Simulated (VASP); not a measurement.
Set up this calculation in VASP 6.6.1, as the native input.

```
Task                   : relaxation of cell and atoms
Functional             : PBE
Potentials or basis    : VASP PAW PBE potentials, release 64 (Cr_pv)
Cutoff                 : 600 eV
k mesh                 : 20 × 20 × 20
Occupations            : gaussian, width 0.1 eV
Spin                   : no spin polarisation
Dipole correction      : no
Further INCAR settings : ALGO = Normal; EDIFF = 1e-06; IBRION = 2; EDIFFG = -0.005; NSW = 100; ISIF = 3
```

The structure of Cr lies in POSCAR:

```
Cr
1.0
   -1.4248462202      1.4248462202      1.4248462202
    1.4248462202     -1.4248462202      1.4248462202
    1.4248462202      1.4248462202     -1.4248462202
Cr
1
Direct
    0.0000000000      0.0000000000      0.0000000000
```

The input as run:

INCAR

```
SYSTEM = Cr
PREC = Accurate
ENCUT = 600
EDIFF = 1E-6
ISMEAR = 0
SIGMA = 0.1
LREAL = .False.
LASPH = .True.
NELM = 80
ALGO = Normal
ISIF = 3
LWAVE = .False.
LCHARG = .False.
GGA = PE
IBRION = 2
NSW = 100
EDIFFG = -0.005
```

KPOINTS

```
Automatic mesh
0
Gamma
  20 20 20
  0 0 0
```

Potentials or basis: VASP PAW PBE potentials, release 64 (Cr_pv).

Run with:

```console
$ cat potpaw_PBE.64/Cr_pv/POTCAR > POTCAR
$ mpirun -np 1 vasp_std > vasp.out
```

It gave:

- Relaxed volume: 11.52 Å³/atom
- Relaxed cell: a = 2.465 Å, b = 2.465 Å, c = 2.465 Å, α = 109.47°, β = 109.47°, γ = 109.47°
- Space group after relaxing (to 0.05 Å): Im-3m (No. 229)
- Energy gained by relaxing: 0.2 meV/atom
- Ionic steps: 3
- Pressure after relaxing: 0.0 GPa
- Band gap on the k mesh: zero (band 6 reaches 13.46 eV, above the bottom of band 7 at 10.09 eV)

Caveat: the run has no spin polarisation.

It took 58 s on 1 thread of AMD EPYC 7R43 64-Core Processor (Zen 3), with other jobs on the host, peak memory 0.12 GiB.
